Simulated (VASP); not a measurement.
Wanted: the native input for a VASP 6.6.1 run.

```
Task                   : single point
Functional             : PBE
Potentials or basis    : VASP PAW PBE potentials, release 64 (V_sv, N)
Cutoff                 : 520 eV
k mesh                 : 16 × 16 × 16
Occupations            : gaussian, width 0.15 eV
Spin                   : no spin polarisation
Dipole correction      : no
Further INCAR settings : ALGO = Normal; EDIFF = 1e-06; NBANDS = 32
```

The structure of VN2 lies in POSCAR:

```
VN2
1.0
   -2.0456815399      2.0456815399      2.4842410755
    2.0456815399     -2.0456815399      2.4842410755
    2.0456815399      2.0456815399     -2.4842410755
V N
2 4
Direct
    0.2500000000      0.2500000000      0.0000000000
    0.7500000000      0.7500000000      0.0000000000
    0.1135731475      0.6135731475      0.7271462950
    0.6135731475      0.8864268525      0.5000000000
    0.8864268525      0.3864268525      0.2728537050
    0.3864268525      0.1135731475      0.5000000000
```

This cell differs from its parent crystal: strain -0.050 along x and y, +0.000 along z.

These files were run (other wordings do the same):

INCAR

```
PREC = Accurate
ENCUT = 520
EDIFF = 1E-6
ISMEAR = 0
SIGMA = 0.15
LREAL = F
LASPH = T
NELM = 80
ALGO = Normal
ISIF = 2
LWAVE = F
LCHARG = F
GGA = PE
NBANDS = 32
```

KPOINTS

```
regular mesh
0
Gamma
  16 16 16
```

Potentials or basis: VASP PAW PBE potentials, release 64 (V_sv, N).

Run with:

```bash
$ cat potpaw_PBE.64/V_sv/POTCAR potpaw_PBE.64/N/POTCAR > POTCAR
$ mpirun -np 1 vasp_std > vasp.out
```

Results of the run:

```
Pressure               : 45.9 GPa
Largest force          : 1.358 eV/Å
Band gap on the k mesh : zero (band 23 reaches 13.50 eV, above the bottom of band 24 at 13.01 eV)
```

Caveat: the cell differs from its parent crystal (strain -0.050 along x and y, +0.000 along z); the run has no spin polarisation; forces of over 1 eV/Å act on the atoms, so gaps and moduli don't describe the material at rest.

Run time: 6.5 min on 1 thread of Intel(R) Xeon(R) Platinum 8259CL CPU @ 2.50GHz (Skylake/Cascade Lake) (shared host), peak memory 0.44 GiB.
